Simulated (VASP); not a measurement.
Wanted: the native input for a VASP 6.6.1 run.

```
Task                   : single point
Functional             : PBEsol
Potentials or basis    : VASP PAW PBE potentials, release 64 (Ge_d, Sn_d, O)
Cutoff                 : 600 eV
k mesh                 : 6 × 6 × 6
Occupations            : gaussian, width 0.02 eV
Spin                   : no spin polarisation
Dipole correction      : no
Further INCAR settings : ALGO = Normal; EDIFF = 1e-06; NBANDS = 64
```

The structure of Sn3GeO8 lies in POSCAR:

```
Sn3GeO8
1.0
   -0.0055282822      4.6908283928     -3.1314976739
    0.0055282822     -4.6908283928     -3.1314976739
   -4.6908283928      0.0055282822      3.1314976739
Ge Sn O
1 3 8
Direct
    0.5000000000      0.5000000000      0.0000000000
    0.0000000000      0.0000000000      0.0000000000
    0.2495189494      0.7495189494      0.5000000000
    0.7504810506      0.2504810506      0.5000000000
    0.5000000000      0.2024680555      0.7024680555
    0.0000000000      0.6968409295      0.6968409295
    0.5455958075      0.7327839376      0.8128118699
    0.0800279323      0.2672160624      0.8128118699
    0.5000000000      0.7975319445      0.2975319445
    0.0000000000      0.3031590705      0.3031590705
    0.9199720677      0.7327839376      0.1871881301
    0.4544041925      0.2672160624      0.1871881301
```

These files were run (other wordings do the same):

INCAR

```
  PREC = Accurate
  ENCUT = 600
  EDIFF = 1E-6
  ISMEAR = 0
  SIGMA = 0.02
  LREAL = False
  LASPH = True
  NELM = 120
  ALGO = Normal
  ISIF = 2
  LWAVE = False
  LCHARG = True
  GGA = PS
  LELF = True
  LVHAR = True
  NBANDS = 64
  GGA_COMPAT = False
```

KPOINTS

```
Automatic mesh
0
Gamma
  6 6 6
```

Potentials or basis: VASP PAW PBE potentials, release 64 (Ge_d, Sn_d, O).

The run is started by

```bash
$ cat potpaw_PBE.64/Ge_d/POTCAR potpaw_PBE.64/Sn_d/POTCAR potpaw_PBE.64/O/POTCAR > POTCAR
$ mpirun -np 1 vasp_std > vasp.out
```

Results of the run:

The pressure is 0.4 GPa. The largest force is 0.041 eV/Å and the band gap on the k mesh is 0.92 eV.

Caveat: the PAW data sets were made with another functional, which shifts forces and pressure a little; spin-orbit coupling is left out, which moves the levels of the heavy elements.

Run time: 17 min on 1 thread of Intel Xeon 8481C, with other jobs on the host, peak memory 0.58 GiB.
